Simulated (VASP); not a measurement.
# Ba2O (antifluorite type) (Fm-3m) in VASP: notebook

Ba2O (antifluorite type) is run at these levels: PBE; tasks: single point.

Everything below comes from runs of VASP 6.6.1. Logs are shortened: lines on timing, memory, paths and dates and some standing lists are left out, and cuts for length are marked.

## (1) The cell of the first run

The structure is cubic, space group Fm-3m (No. 225). Conventional cell: a = 6.968 Å, b = 6.968 Å, c = 6.968 Å, α = 90.00°, β = 90.00°, γ = 90.00°. Within 4.0 Å of Ba (site symmetry -43m) lie 4 O at 3.02 Å and 6 Ba at 3.48 Å. Within 4.0 Å of O (site symmetry m-3m) lie 8 Ba at 3.02 Å.

## (2) Single point, PBE

Input file INCAR:

```
ALGO     = Normal         # electronic algorithm
EDIFF    = 1E-7           # SCF threshold, eV
ENCUT    = 520            # plane-wave cutoff, eV
GGA      = PE             # functional
ISIF     = 2              # what is computed and relaxed
ISMEAR   = -1             # smearing method
LASPH    = T              # aspherical terms in the spheres
LCHARG   = F              # write CHGCAR
LREAL    = F              # projectors in reciprocal space
LWAVE    = F              # write WAVECAR
NBANDS   = 20             # bands
NELM     = 100            # most SCF steps
PREC     = Accurate       # precision mode
SIGMA    = 0.06122561905347299 # smearing width, eV
```

Input file KPOINTS:

```
k-points
0
Gamma
  14 14 14
```

Input file POSCAR:

```
Ba2O
1.0
    0.0000000000      3.4841960964      3.4841960964
    3.4841960964      0.0000000000      3.4841960964
    3.4841960964      3.4841960964      0.0000000000
Ba O
2 1
Direct
    0.2500000000      0.2500000000      0.2500000000
    0.7500000000      0.7500000000      0.7500000000
    0.0000000000      0.0000000000      0.0000000000
```

Potentials or basis: VASP PAW PBE potentials, release 64 (Ba_sv, O).

On the command line:

```bash
$ cat potpaw_PBE.64/Ba_sv/POTCAR potpaw_PBE.64/O/POTCAR > POTCAR
$ mpirun -np 1 vasp_std > vasp.out
```

OUTCAR:

```text
EDIFF = 1E-7
   ENCUT = 520
   GGA = PE
   ISIF = 2
   ISMEAR = -1
   LASPH = T
   LREAL = F
   NELM = 100
   PREC = Accurate

 ion  position               nearest neighbor table
   1  0.250  0.250  0.250-   3 3.02   3 3.02   3 3.02   3 3.02   2 3.48   2 3.48   2 3.48   2 3.48
                             2 3.48   2 3.48
   2  0.750  0.750  0.750-   3 3.02   3 3.02   3 3.02   3 3.02   1 3.48   1 3.48   1 3.48   1 3.48
                             1 3.48   1 3.48
   3  0.000  0.000  0.000-   2 3.02   2 3.02   2 3.02   1 3.02   2 3.02   1 3.02   1 3.02   1 3.02

  LATTYP: Found a face centered cubic cell.
 ALAT       =     6.9683921928

  Lattice vectors:

 A1 = (   0.0000000000,   3.4841960964,   3.4841960964)
 A2 = (   3.4841960964,   0.0000000000,   3.4841960964)
 A3 = (   3.4841960964,   3.4841960964,   0.0000000000)

Analysis of symmetry for initial positions (statically):
=====================================================================
 Subroutine PRICEL returns:
 Original cell was already a primitive cell.

 Routine SETGRP: Setting up the symmetry group for a
 face centered cubic supercell.

 Subroutine GETGRP returns: Found 48 space group operations
 (whereof 48 operations were pure point group operations)
 out of a pool of 48 trial point group operations.

The static configuration has the point symmetry O_h .

Analysis of symmetry for dynamics (positions and initial velocities):
=====================================================================
 Subroutine PRICEL returns:
 Original cell was already a primitive cell.

 Routine SETGRP: Setting up the symmetry group for a
 face centered cubic supercell.

 Subroutine GETGRP returns: Found 48 space group operations
 (whereof 48 operations were pure point group operations)
 out of a pool of 48 trial point group operations.

The dynamic configuration has the point symmetry O_h .

 Subroutine INISYM returns: Found 48 space group operations
 (whereof 48 operations are pure point group operations),
 and found     1 'primitive' translations

----------------------------------------------------------------------------------------

                                     Primitive cell

  volume of cell :      84.5937

  direct lattice vectors                    reciprocal lattice vectors
     0.000000000  3.484196096  3.484196096    -0.143505126  0.143505126  0.143505126
     3.484196096  0.000000000  3.484196096     0.143505126 -0.143505126  0.143505126
     3.484196096  3.484196096  0.000000000     0.143505126  0.143505126 -0.143505126

  length of vectors
     4.927397373  4.927397373  4.927397373     0.248558169  0.248558169  0.248558169

  position of ions in fractional coordinates (direct lattice)
     0.250000000  0.250000000  0.250000000
     0.750000000  0.750000000  0.750000000
     0.000000000  0.000000000  0.000000000

  ion indices of the primitive-cell ions
   primitive index   ion index
                 1           1
                 2           2
                 3           3

----------------------------------------------------------------------------------------

 KPOINTS: k-points

Automatic generation of k-mesh.
 Grid dimensions read from file:
 generate k-points for:   14   14   14

 Generating k-lattice:

  Cartesian coordinates                     Fractional coordinates (reciprocal lattice)
    -0.010250366  0.010250366  0.010250366     0.071428571  0.000000000  0.000000000
     0.010250366 -0.010250366  0.010250366     0.000000000  0.071428571  0.000000000
     0.010250366  0.010250366 -0.010250366     0.000000000  0.000000000  0.071428571

  Length of vectors
     0.017754155  0.017754155  0.017754155

  Shift w.r.t. Gamma in fractional coordinates (k-lattice)
     0.000000000  0.000000000  0.000000000

 Subroutine IBZKPT returns following result:
 ===========================================

 Found    104 irreducible k-points:

 Following reciprocal coordinates:
            Coordinates               Weight
  0.000000  0.000000  0.000000      1.000000
  0.071429  0.000000  0.000000      8.000000
  0.142857  0.000000  0.000000      8.000000
  0.214286  0.000000  0.000000      8.000000
  0.285714  0.000000  0.000000      8.000000
  0.357143  0.000000  0.000000      8.000000
[... 16 lines left out ...]
  0.214286  0.142857  0.000000     24.000000
  0.285714  0.142857  0.000000     24.000000
 [... further k-points ...]
   k-points           NKPTS =    104   k-points in BZ     NKDIM =    104   number of bands    NBANDS=     20
   number of dos      NEDOS =    301   number of ions     NIONS =      3
   total plane-waves  NPLWV =  64000
   dimension x,y,z NGX =    40 NGY =   40 NGZ =   40
   dimension x,y,z NGXF=    80 NGYF=   80 NGZF=   80
   ions per type =               2   1
   NGX,Y,Z   is equivalent  to a cutoff of  13.50, 13.50, 13.50 a.u.
   NGXF,Y,Z  is equivalent  to a cutoff of  26.99, 26.99, 26.99 a.u.
 SYSTEM =  unknown system
   PREC   = accura    normal or accurate (medium, high low for compatibility)
   ISTART =      0    job   : 0-new  1-cont  2-samecut
   ICHARG =      2    charge: 1-file 2-atom 10-const
   ISPIN  =      1    spin polarized calculation?
   LNONCOLLINEAR =      F non collinear calculations
   LSORBIT =      F    spin-orbit coupling
   LASPH  =      T    aspherical Exc in radial PAW
   ENCUT  =  520.0 eV  38.22 Ry    6.18 a.u.   9.16  9.16  9.16*2*pi/ulx,y,z
   NELM   =    100;   NELMIN=  2; NELMDL= -5     # of ELM steps
   EDIFF  = 0.1E-06   stopping-criterion for ELM
   LREAL  =      F    real-space projection
   EDIFFG = 0.1E-05   stopping-criterion for IOM
   NSW    =      0    number of steps for IOM
   IBRION =     -1    ionic relax: 0-MD 1-quasi-New 2-CG
   NFREE  =      0    steps in history (QN), initial steepest desc. (CG)
   ISIF   =      2    stress and relaxation
   ISYM   =      2    0-nonsym 1-usesym 2-fastsym
   POTIM  = 0.5000    time-step for ionic-motion
   TEBEG  =    0.0;   TEEND  =   0.0 temperature during run
   PSTRESS=    0.0 pullay stress
   NELECT =      26.0000    total number of electrons
   NUPDOWN=      -1.0000    fix difference up-down
   EMIN   =  10.00;   EMAX   =-10.00  energy-range for DOS
   EFERMI =   0.00;   METHOD = LEGACY
   ISMEAR =    -1;   SIGMA  =   0.06  broadening in eV -4-tet -1-fermi 0-gaus
   EFERMI_NEDOS =   21; number of points for ismear=-14 and -15
   IALGO  =     38    algorithm
   IMIX   =      4    mixing-type and parameters
     AMIX     =   0.40;   BMIX     =  1.00
     AMIX_MAG =   1.60;   BMIX_MAG =  1.00
  volume/ion in A,a.u.               =      28.20       190.29
  Fermi-wavevector in a.u.,A,eV,Ry     =   1.104808  2.087784 16.607272  1.220600
  Thomas-Fermi vector in A             =   2.241286
   LORBIT       =      0    0 simple, 1 ext, 2 COOP (PROOUT), +10 PAW based schemes
   GGA     = PE    functional components
   LHFCALC =     F    Hartree Fock is set to
   AEXX    =    0.0000 exact exchange contribution
   IVDW    =     0    specifies the selected vdW correction
   LEPSILON=     F    determine dielectric tensor
   LRPA    =     F    only Hartree local field effects (RPA)
 non-spin polarized calculation
  energy-cutoff  :      520.00
  volume of cell :       84.59
 maximum number of plane-waves:      2295
 NGX is ok and might be reduce to    40

 number of electron      26.0000001 magnetization

 Free energy of the ion-electron system (eV)
  ---------------------------------------------------
  ext. energy  EPLUGINS =         0.00000000
  ---------------------------------------------------
  free energy    TOTEN  =       -12.01656523 eV

  energy without entropy =      -11.98701762  energy(sigma->0) =      -12.00179143

 E-fermi :   3.8338     XC(G=0):  -9.3083

 val. band max:        3.8283924455   @ k =   0.2857   0.0000   0.0000
 cond. band min:       3.8381496629   @ k =  -0.2857   0.0714   0.0000
 fundamental gap:      0.0097572173
 Fermi energy:         3.8337809290

 k-point     1 :       0.0000    0.0000    0.0000
  band No.  band energies     occupation
      1     -25.3241      2.00000
      2     -24.6540      2.00000
      3     -13.4687      2.00000
      4     -10.8108      2.00000
      5     -10.8108      2.00000
      6     -10.8108      2.00000
[... 12 lines left out ...]
     19      10.6243      0.00000
     20      10.6243      0.00000

 k-point     2 :       0.0714    0.0000    0.0000
  band No.  band energies     occupation
      1     -25.3156      2.00000
      2     -24.6623      2.00000
      3     -13.4792      2.00000
      4     -10.8041      2.00000
      5     -10.7996      2.00000
      6     -10.7996      2.00000
[... 12 lines left out ...]
     19      10.5201      0.00000
     20      10.5550      0.00000

 k-point     3 :       0.1429    0.0000    0.0000
  band No.  band energies     occupation
      1     -25.2905      2.00000
      2     -24.6868      2.00000
      3     -13.5091      2.00000
      4     -10.7803      2.00000
      5     -10.7660      2.00000
      6     -10.7660      2.00000
[... 12 lines left out ...]
     19      10.2203      0.00000
     20      10.2282      0.00000

 k-point     4 :       0.2143    0.0000    0.0000
  band No.  band energies     occupation
      1     -25.2501      2.00000
      2     -24.7263      2.00000
      3     -13.5537      2.00000
      4     -10.7314      2.00000
      5     -10.7102      2.00000
      6     -10.7102      2.00000
[... 429 lines left out ...]
 k-point    23 :       0.2143    0.1429    0.0000
  band No.  band energies     occupation
      1     -25.2536      2.00000
      2     -24.7214      2.00000
      3     -13.5596      2.00000
      4     -10.8877      2.00000
      5     -10.8873      2.00000
      6     -10.3998      2.00000
[... 12 lines left out ...]
     19       9.3335      0.00000
     20       9.7017      0.00000

 k-point    24 :       0.2857    0.1429    0.0000
  band No.  band energies     occupation
      1     -25.2126      2.00000
      2     -24.7607      2.00000
      3     -13.6068      2.00000
      4     -10.8745      2.00000
      5     -10.8704      2.00000
      6     -10.2573      2.00000
[... 12 lines left out ...]
     19       8.4675      0.00000
     20       9.2463      0.00000

 [... further k-points ...]

------------------------ aborting loop because EDIFF is reached ----------------------------------------

  FORCE on cell =-STRESS in cart. coord.  units (eV):
  Direction    XX          YY          ZZ          XY          YZ          ZX
  --------------------------------------------------------------------------------------
  -------------------------------------------------------------------------------------
  Total       -0.3181442     -0.3181442     -0.3181442      0.0000000     -0.0000000     -0.0000000
  in kB       -6.0255510     -6.0255510     -6.0255510      0.0000000     -0.0000000     -0.0000000
  external PRESSURE =      -6.0255510 kB  Pullay stress =       0.0000000 kB

 VOLUME and BASIS-vectors are now :
 -----------------------------------------------------------------------------
  energy-cutoff  :      520.00
  volume of cell :       84.59
      direct lattice vectors                 reciprocal lattice vectors
     0.000000000  3.484196096  3.484196096    -0.143505126  0.143505126  0.143505126
     3.484196096  0.000000000  3.484196096     0.143505126 -0.143505126  0.143505126
     3.484196096  3.484196096  0.000000000     0.143505126  0.143505126 -0.143505126

 POSITION                                       TOTAL-FORCE (eV/Angst)
 -----------------------------------------------------------------------------------
      1.74210      1.74210      1.74210         0.000000      0.000000      0.000000
      5.22629      5.22629      5.22629        -0.000000     -0.000000     -0.000000
      0.00000      0.00000      0.00000         0.000000      0.000000      0.000000
 -----------------------------------------------------------------------------------
    total drift:                               -0.000000     -0.000000      0.000000

  FREE ENERGIE OF THE ION-ELECTRON SYSTEM (eV)
  ---------------------------------------------------
  free  energy   TOTEN  =       -12.0165652336 eV

  energy  without entropy=      -11.9870176218  energy(sigma->0) =      -12.00179143
```

Wall time 3.2 min (1 thread of Oxide Virtual Turin-like, shared host); peak memory 0.31 GiB.

Results:

```yaml
Free_energy: -12.0166 eV
Pressure: -0.6 GPa
Band_gap_on_the_k_mesh: zero (bands 13 and 14 overlap by 0.48 eV)
```

Levels at points of the mesh, in eV from the Fermi level:
| k point | band 11 | band 12 | band 13 | band 14 | band 15 | band 16 |
| --- | --- | --- | --- | --- | --- | --- |
| (0.00, 0.00, 0.00) | -3.87 | -3.87 | -1.23 | -0.41 | -0.41 | 1.77 |
| (0.50, 0.00, 0.00) | -3.32 | -3.12 | 0.06 | 1.77 | 1.77 | 2.83 |
| (0.50, 0.50, 0.00) | -2.97 | -2.97 | -1.12 | 0.45 | 1.11 | 1.73 |

Caveat: spin-orbit coupling is left out, which moves the levels of the heavy elements.

## (3) Single point, PBE

Input file INCAR:

```
SYSTEM = Ba2O
PREC = Accurate
ENCUT = 520
EDIFF = 1E-6
ISMEAR = -1
SIGMA = 0.06122561905347299
LREAL = .False.
LASPH = .True.
NELM = 80
ALGO = Normal
ISIF = 2
LWAVE = .False.
LCHARG = .False.
GGA = PE
NBANDS = 20
```

Input file KPOINTS:

```
Automatic mesh
0
Gamma
  14 14 14
  0 0 0
```

POSCAR is that of step 2.

Potentials or basis: VASP PAW PBE potentials, release 64 (Ba_sv, O).

On the command line:

```bash
$ cat potpaw_PBE.64/Ba_sv/POTCAR potpaw_PBE.64/O/POTCAR > POTCAR
$ mpirun -np 1 vasp_std > vasp.out
```

Run time: 3 min. Hardware: 1 thread of Oxide Virtual Turin-like, shared host; peak memory 0.3 GiB.

Results (log left out):

* Free energy: -12.0166 eV
* Pressure: -0.6 GPa
* Band gap on the k mesh: zero (bands 13 and 14 overlap by 0.48 eV)

Levels at points of the mesh, in eV from the Fermi level:
| k point | band 9 | band 10 | band 11 | band 12 | band 13 | band 14 | band 15 | band 16 | band 17 | band 18 |
| --- | --- | --- | --- | --- | --- | --- | --- | --- | --- | --- |
| (0.00, 0.00, 0.00) | -13.39 | -3.87 | -3.87 | -3.87 | -1.23 | -0.41 | -0.41 | 1.77 | 1.77 | 1.77 |
| (0.50, 0.00, 0.00) | -13.84 | -3.32 | -3.32 | -3.12 | 0.06 | 1.77 | 1.77 | 2.83 | 3.17 | 3.17 |
| (0.50, 0.50, 0.00) | -12.99 | -3.69 | -2.97 | -2.97 | -1.12 | 0.45 | 1.11 | 1.73 | 3.71 | 3.71 |

Caveat: spin-orbit coupling is left out, which moves the levels of the heavy elements.
